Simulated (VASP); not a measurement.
The system is Nd3Si2I.

```
CELL_PARAMETERS angstrom
-2.80269 3.29861 4.50412
2.80269 -3.29861 4.50412
2.80269 3.29861 -4.50412
ATOMIC_POSITIONS crystal
Nd 0.00000 0.50000 0.50000
Nd 0.72355 0.22355 0.50000
Nd 0.27645 0.77645 0.50000
Si 0.50000 0.00000 0.50000
Si 0.50000 0.50000 0.00000
I 0.00000 0.00000 0.00000
```

The cell was generated, and may not be a known phase.

```yaml
Program: VASP 6.6.1
Task: relaxation of cell and atoms
Functional: PBE
Potentials_or_basis: VASP PAW PBE potentials, release 64 (Nd_3, Si, I), 4f in core
Cutoff: 500 eV
k_mesh: 3 × 3 × 3
Occupations: gaussian, width 0.15 eV
Spin: no spin polarisation
```

At the start: pressure 28.9 GPa; volume 27.76 Å³/atom.

Q: Where does the relaxation end?

A: Over 22 steps the energy falls by 1704.4 meV/atom and the volume is 34.82 Å³/atom (+25.4 %); space group Immm (No. 71, to 0.1 Å) before and after.

Step by step:
| step | energy change (eV) | largest force (eV/Å) | pressure (GPa) | volume (Å³) |
| --- | --- | --- | --- | --- |
| 1 | 0.0000 | 9.1782 | 28.85 | 166.56 |
| 2 | -6.5165 | 0.7377 | -3.78 | 290.52 |
| 3 | -6.7903 | 0.9256 | -3.78 | 280.96 |
| 4 | -7.0748 | 1.1394 | -3.76 | 271.79 |
| 5 | -8.6906 | 2.2987 | -1.44 | 218.56 |
| 6 | -8.1712 | 1.4179 | 5.52 | 193.66 |
| 7 | -8.6951 | 2.2683 | -1.01 | 215.13 |
| 8 | -8.7337 | 2.0396 | 0.20 | 208.23 |
| 9 | -8.7313 | 2.1185 | -0.29 | 210.54 |
| 10 | -8.7338 | 2.0875 | -0.11 | 209.65 |
| 11 | -9.4032 | 1.5451 | -1.00 | 210.20 |
| 12 | -9.9056 | 0.6518 | -1.19 | 209.87 |
| 13 | -8.9806 | 0.6885 | 3.18 | 205.45 |
| 14 | -9.9730 | 0.3104 | -0.96 | 209.52 |
| 15 | -9.9804 | 0.2113 | -0.83 | 209.33 |
| 16 | -10.1539 | 0.3636 | 0.70 | 202.88 |
| 17 | -10.1541 | 0.3596 | 0.65 | 203.04 |
| 18 | -10.2125 | 0.2851 | 0.24 | 206.51 |
| 19 | -10.2128 | 0.2801 | 0.22 | 206.77 |
| 20 | -10.2224 | 0.0845 | -0.09 | 209.02 |
| 21 | -10.2224 | 0.0894 | -0.08 | 208.97 |
| 22 | -10.2262 | 0.0473 | 0.02 | 208.95 |

Final structure:
```cif
data_structure
_symmetry_space_group_name_H-M 'P 1'
_symmetry_Int_Tables_number 1
_cell_length_a 7.4911
_cell_length_b 7.4911
_cell_length_c 7.4911
_cell_angle_alpha 134.080
_cell_angle_beta 135.363
_cell_angle_gamma 65.969
_cell_volume 208.95
loop_
_atom_site_label
_atom_site_type_symbol
_atom_site_fract_x
_atom_site_fract_y
_atom_site_fract_z
_atom_site_occupancy
Nd1 Nd 0.00000 0.50000 0.50000 1
Nd2 Nd 0.72198 0.22198 0.50000 1
Nd3 Nd 0.27802 0.77802 0.50000 1
Si1 Si 0.50000 0.00000 0.50000 1
Si2 Si 0.50000 0.50000 0.00000 1
I1 I 0.00000 0.00000 0.00000 1
```

Caveat: the k points lie up to 0.40 Å⁻¹ apart in the final cell; the volume moved by over 15 % at a fixed basis, so the end points are rough; the run has no spin polarisation; the relaxation stopped at a loose force limit of 0.08 eV/Å, so its end isn't a converged minimum.

The PBE cell relaxation behind this (6 atoms in its input) needed 10 min of wall time on one MPI rank of AMD EPYC 9R45 (Zen 5). Command: `mpirun -np 1 vasp_std > vasp.out`. The host was shared, so the time is rough.
